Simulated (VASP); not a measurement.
# SnSe in VASP: single point with LDA

Aim: the single point of SnSe with LDA.

All numbers are computed with VASP 6.6.1; they aren't measurements. Logs are shortened: lines on timing, memory, paths and dates and some standing lists are left out, and cuts for length are marked.

### Step 1. The cell of the first run

The cell holds a slab with vacuum, 4 atoms: a = 4.285 Å, b = 4.285 Å, c = 10.991 Å, α = 90.00°, β = 90.00°, γ = 90.00°.

### Step 2. Single point, LDA

Contents of INCAR:

```
SYSTEM = SnSe
ALGO = Normal
EDIFF = 1E-6
ENCUT = 500
GGA = CA
GGA_COMPAT = .FALSE.
ISIF = 2
ISMEAR = 0
LASPH = .TRUE.
LCHARG = .FALSE.
LREAL = .FALSE.
LWAVE = .FALSE.
NBANDS = 28
NELM = 120
PREC = Accurate
SIGMA = 0.01
```

Contents of KPOINTS:

```
k-points
0
G
  5 5 2
  0 0 0
```

Contents of POSCAR:

```
SnSe
1.0
    4.2853270000      0.0000000000      0.0000000000
    0.0000000000      4.2853270000      0.0000000000
    0.0000000000      0.0000000000     10.9906920000
Sn Se
2 2
Direct
    0.5000000000      0.0000000000      0.3722290000
    0.0000000000      0.5000000000      0.6277710000
    0.5000000000      0.0000000000      0.6160390000
    0.0000000000      0.5000000000      0.3839610000
```

Potentials or basis: VASP PAW LDA potentials, release 64 (Sn_d, Se).

Launch:

```console
$ cat potpaw_LDA.64/Sn_d/POTCAR potpaw_LDA.64/Se/POTCAR > POTCAR
$ mpirun -np 1 vasp_std > vasp.out
```

OUTCAR:

```text
SYSTEM = SnSe
   EDIFF = 1E-6
   ENCUT = 500
   GGA = CA
   ISIF = 2
   ISMEAR = 0
   LASPH = .TRUE.
   LREAL = .FALSE.
   NELM = 120
   PREC = Accurate

 ion  position               nearest neighbor table
   1  0.500  0.000  0.372-   3 2.68   4 3.03   4 3.03   4 3.03   4 3.03
   2  0.000  0.500  0.628-   4 2.68   3 3.03   3 3.03   3 3.03   3 3.03
   3  0.500  0.000  0.616-   1 2.68   2 3.03   2 3.03   2 3.03   2 3.03
   4  0.000  0.500  0.384-   2 2.68   1 3.03   1 3.03   1 3.03   1 3.03

  LATTYP: Found a simple tetragonal cell.
 ALAT       =     4.2853270000
 C/A-ratio  =     2.5647265658

  Lattice vectors:

 A1 = (   4.2853270000,   0.0000000000,   0.0000000000)
 A2 = (   0.0000000000,   4.2853270000,   0.0000000000)
 A3 = (   0.0000000000,   0.0000000000,  10.9906920000)

Analysis of symmetry for initial positions (statically):
=====================================================================
 Subroutine PRICEL returns:
 Original cell was already a primitive cell.

 Routine SETGRP: Setting up the symmetry group for a
 simple tetragonal supercell.

 Subroutine GETGRP returns: Found 16 space group operations
 (whereof  8 operations were pure point group operations)
 out of a pool of 16 trial point group operations.

The static configuration has the point symmetry D_2d.
 The point group associated with its full space group is D_4h.

Analysis of symmetry for dynamics (positions and initial velocities):
=====================================================================
 Subroutine PRICEL returns:
 Original cell was already a primitive cell.

 Routine SETGRP: Setting up the symmetry group for a
 simple tetragonal supercell.

 Subroutine GETGRP returns: Found 16 space group operations
 (whereof  8 operations were pure point group operations)
 out of a pool of 16 trial point group operations.

The dynamic configuration has the point symmetry D_2d.
 The point group associated with its full space group is D_4h.

 Subroutine INISYM returns: Found 16 space group operations
 (whereof  8 operations are pure point group operations),
 and found     1 'primitive' translations

----------------------------------------------------------------------------------------

                                     Primitive cell

  volume of cell :     201.8334

  direct lattice vectors                    reciprocal lattice vectors
     4.285327000  0.000000000  0.000000000     0.233354421  0.000000000  0.000000000
     0.000000000  4.285327000  0.000000000     0.000000000  0.233354421  0.000000000
     0.000000000  0.000000000 10.990692000     0.000000000  0.000000000  0.090986082

  length of vectors
     4.285327000  4.285327000 10.990692000     0.233354421  0.233354421  0.090986082

  position of ions in fractional coordinates (direct lattice)
     0.500000000  0.000000000  0.372229000
     0.000000000  0.500000000  0.627771000
     0.500000000  0.000000000  0.616039000
     0.000000000  0.500000000  0.383961000

  ion indices of the primitive-cell ions
   primitive index   ion index
                 1           1
                 2           2
                 3           3
                 4           4

----------------------------------------------------------------------------------------

 KPOINTS: k-points

Automatic generation of k-mesh.
 Grid dimensions read from file:
 generate k-points for:    5    5    2

 Generating k-lattice:

  Cartesian coordinates                     Fractional coordinates (reciprocal lattice)
     0.046670884  0.000000000  0.000000000     0.200000000  0.000000000  0.000000000
     0.000000000  0.046670884  0.000000000     0.000000000  0.200000000  0.000000000
     0.000000000  0.000000000  0.045493041     0.000000000  0.000000000  0.500000000

  Length of vectors
     0.046670884  0.046670884  0.045493041

  Shift w.r.t. Gamma in fractional coordinates (k-lattice)
     0.000000000  0.000000000  0.000000000

 Subroutine IBZKPT returns following result:
 ===========================================

 Found     12 irreducible k-points:

 Following reciprocal coordinates:
            Coordinates               Weight
  0.000000  0.000000  0.000000      1.000000
  0.200000  0.000000  0.000000      4.000000
  0.400000  0.000000  0.000000      4.000000
  0.200000  0.200000  0.000000      4.000000
  0.400000  0.200000  0.000000      8.000000
  0.400000  0.400000  0.000000      4.000000
  0.000000  0.000000  0.500000      1.000000
  0.200000  0.000000  0.500000      4.000000
  0.400000  0.000000  0.500000      4.000000
  0.200000  0.200000  0.500000      4.000000
  0.400000  0.200000  0.500000      8.000000
  0.400000  0.400000  0.500000      4.000000
   k-points           NKPTS =     12   k-points in BZ     NKDIM =     12   number of bands    NBANDS=     28
   number of dos      NEDOS =    301   number of ions     NIONS =      4
   total plane-waves  NPLWV =  81920
   dimension x,y,z NGX =    32 NGY =   32 NGZ =   80
   dimension x,y,z NGXF=    64 NGYF=   64 NGZF=  160
   ions per type =               2   2
   NGX,Y,Z   is equivalent  to a cutoff of  12.41, 12.41, 12.10 a.u.
   NGXF,Y,Z  is equivalent  to a cutoff of  24.83, 24.83, 24.20 a.u.
 SYSTEM =  SnSe
   PREC   = accura    normal or accurate (medium, high low for compatibility)
   ISTART =      0    job   : 0-new  1-cont  2-samecut
   ICHARG =      2    charge: 1-file 2-atom 10-const
   ISPIN  =      1    spin polarized calculation?
   LNONCOLLINEAR =      F non collinear calculations
   LSORBIT =      F    spin-orbit coupling
   LASPH  =      T    aspherical Exc in radial PAW
   ENCUT  =  500.0 eV  36.75 Ry    6.06 a.u.   7.81  7.81 20.04*2*pi/ulx,y,z
   NELM   =    120;   NELMIN=  2; NELMDL= -5     # of ELM steps
   EDIFF  = 0.1E-05   stopping-criterion for ELM
   LREAL  =      F    real-space projection
   EDIFFG = 0.1E-04   stopping-criterion for IOM
   NSW    =      0    number of steps for IOM
   IBRION =     -1    ionic relax: 0-MD 1-quasi-New 2-CG
   NFREE  =      0    steps in history (QN), initial steepest desc. (CG)
   ISIF   =      2    stress and relaxation
   ISYM   =      2    0-nonsym 1-usesym 2-fastsym
   POTIM  = 0.5000    time-step for ionic-motion
   TEBEG  =    0.0;   TEEND  =   0.0 temperature during run
   PSTRESS=    0.0 pullay stress
   NELECT =      40.0000    total number of electrons
   NUPDOWN=      -1.0000    fix difference up-down
   EMIN   =  10.00;   EMAX   =-10.00  energy-range for DOS
   EFERMI =   0.00;   METHOD = LEGACY
   ISMEAR =     0;   SIGMA  =   0.01  broadening in eV -4-tet -1-fermi 0-gaus
   EFERMI_NEDOS =   21; number of points for ismear=-14 and -15
   IALGO  =     38    algorithm
   IMIX   =      4    mixing-type and parameters
     AMIX     =   0.40;   BMIX     =  1.00
     AMIX_MAG =   1.60;   BMIX_MAG =  1.00
  volume/ion in A,a.u.               =      50.46       340.51
  Fermi-wavevector in a.u.,A,eV,Ry     =   0.954473  1.803693 12.395173  0.911020
  Thomas-Fermi vector in A             =   2.083223
   LORBIT       =      0    0 simple, 1 ext, 2 COOP (PROOUT), +10 PAW based schemes
   GGA     = CA    functional components
   LHFCALC =     F    Hartree Fock is set to
   AEXX    =    0.0000 exact exchange contribution
   IVDW    =     0    specifies the selected vdW correction
   LEPSILON=     F    determine dielectric tensor
   LRPA    =     F    only Hartree local field effects (RPA)
 non-spin polarized calculation
 Gauss-broadening in eV      SIGMA  =   0.01
  energy-cutoff  :      500.00
  volume of cell :      201.83
 maximum number of plane-waves:      5138
 NGX is ok and might be reduce to    32

 number of electron      40.0000033 magnetization

 Free energy of the ion-electron system (eV)
  ---------------------------------------------------
  ext. energy  EPLUGINS =         0.00000000
  ---------------------------------------------------
  free energy    TOTEN  =       -18.40982999 eV

  energy without entropy =      -18.40982999  energy(sigma->0) =      -18.40982999

 E-fermi :   0.7064     XC(G=0):  -6.2339

 val. band max:        0.6553538166   @ k =   0.4000   0.0000   0.5000
 cond. band min:       1.4751025160   @ k =   0.4000   0.0000   0.5000
 fundamental gap:      0.8197486993
 Fermi energy:         0.7064062797

 k-point     1 :       0.0000    0.0000    0.0000
  band No.  band energies     occupation
      1     -20.5586      2.00000
      2     -20.5531      2.00000
      3     -20.5530      2.00000
      4     -20.5480      2.00000
      5     -20.5461      2.00000
      6     -20.5195      2.00000
[... 20 lines left out ...]
     27       6.1051      0.00000
     28       6.1141      0.00000

 k-point     2 :       0.2000    0.0000    0.0000
  band No.  band energies     occupation
      1     -20.5552      2.00000
      2     -20.5552      2.00000
      3     -20.5504      2.00000
      4     -20.5498      2.00000
      5     -20.5428      2.00000
      6     -20.5199      2.00000
[... 20 lines left out ...]
     27       5.6784      0.00000
     28       5.8128      0.00000

 k-point     3 :       0.4000    0.0000    0.0000
  band No.  band energies     occupation
      1     -20.5580      2.00000
      2     -20.5560      2.00000
      3     -20.5498      2.00000
      4     -20.5476      2.00000
      5     -20.5312      2.00000
      6     -20.5228      2.00000
[... 20 lines left out ...]
     27       5.6835      0.00000
     28       6.7635      0.00000

 k-point     4 :       0.2000    0.2000    0.0000
  band No.  band energies     occupation
      1     -20.5585      2.00000
      2     -20.5559      2.00000
      3     -20.5511      2.00000
      4     -20.5473      2.00000
      5     -20.5365      2.00000
      6     -20.5200      2.00000
[... 206 lines left out ...]
     27       6.0011      0.00000
     28       6.4920      0.00000

 k-point    11 :       0.4000    0.2000    0.5000
  band No.  band energies     occupation
      1     -20.5635      2.00000
      2     -20.5628      2.00000
      3     -20.5451      2.00000
      4     -20.5435      2.00000
      5     -20.5271      2.00000
      6     -20.5216      2.00000
[... 20 lines left out ...]
     27       6.1881      0.00000
     28       6.7383      0.00000

 k-point    12 :       0.4000    0.4000    0.5000
  band No.  band energies     occupation
      1     -20.5718      2.00000
      2     -20.5717      2.00000
      3     -20.5384      2.00000
      4     -20.5378      2.00000
      5     -20.5206      2.00000
      6     -20.5199      2.00000
[... 20 lines left out ...]
     27       5.9822      0.00000
     28       6.6511      0.00000

------------------------ aborting loop because EDIFF is reached ----------------------------------------

  FORCE on cell =-STRESS in cart. coord.  units (eV):
  Direction    XX          YY          ZZ          XY          YZ          ZX
  --------------------------------------------------------------------------------------
  -------------------------------------------------------------------------------------
  Total       -2.0758004     -2.0758004     -0.7124821      0.0000000      0.0000000      0.0000000
  in kB      -16.4779509    -16.4779509     -5.6557679      0.0000000      0.0000000      0.0000000
  external PRESSURE =     -12.8705566 kB  Pullay stress =       0.0000000 kB

 VOLUME and BASIS-vectors are now :
 -----------------------------------------------------------------------------
  energy-cutoff  :      500.00
  volume of cell :      201.83
      direct lattice vectors                 reciprocal lattice vectors
     4.285327000  0.000000000  0.000000000     0.233354421  0.000000000  0.000000000
     0.000000000  4.285327000  0.000000000     0.000000000  0.233354421  0.000000000
     0.000000000  0.000000000 10.990692000     0.000000000  0.000000000  0.090986082

 POSITION                                       TOTAL-FORCE (eV/Angst)
 -----------------------------------------------------------------------------------
      2.14266      0.00000      4.09105         0.000000      0.000000      0.203865
      0.00000      2.14266      6.89964        -0.000000     -0.000000     -0.203865
      2.14266      0.00000      6.77069        -0.000000      0.000000     -0.044356
      0.00000      2.14266      4.22000        -0.000000      0.000000      0.044356
 -----------------------------------------------------------------------------------
    total drift:                                0.000000      0.000000     -0.000000

  FREE ENERGIE OF THE ION-ELECTRON SYSTEM (eV)
  ---------------------------------------------------
  free  energy   TOTEN  =       -18.4098299889 eV

  energy  without entropy=      -18.4098299889  energy(sigma->0) =      -18.40982999
```

Run time: 50 s. Hardware: 1 thread of Intel Xeon 8481C, shared host; peak memory 0.24 GiB.

Results:

| Item | Value |
| --- | --- |
| Free energy | -18.4098 eV |
| Largest force | 0.204 eV/Å |
| Band gap on the k mesh | 0.82 eV |

Forces in eV/Å, atoms in the order of the input:
```
Sn   0.000  0.000  0.204
Sn   0.000  0.000 -0.204
Se   0.000  0.000 -0.044
Se   0.000  0.000  0.044
```

Levels at points of the mesh, in eV from the valence-band top:
| k point | band 16 | band 17 | band 18 | band 19 | band 20 | band 21 | band 22 | band 23 | band 24 | band 25 |
| --- | --- | --- | --- | --- | --- | --- | --- | --- | --- | --- |
| (0.00, 0.00, 0.00) | -3.19 | -3.19 | -1.86 | -1.86 | -0.45 | 1.39 | 3.57 | 3.58 | 4.14 | 4.14 |
| (0.00, 0.00, 0.50) | -3.19 | -3.19 | -1.86 | -1.86 | -0.45 | 1.25 | 3.57 | 4.14 | 4.14 | 4.47 |

Caveat: there is no dipole correction, which matters where the two faces differ; spin-orbit coupling is left out, which moves the levels of the heavy elements.
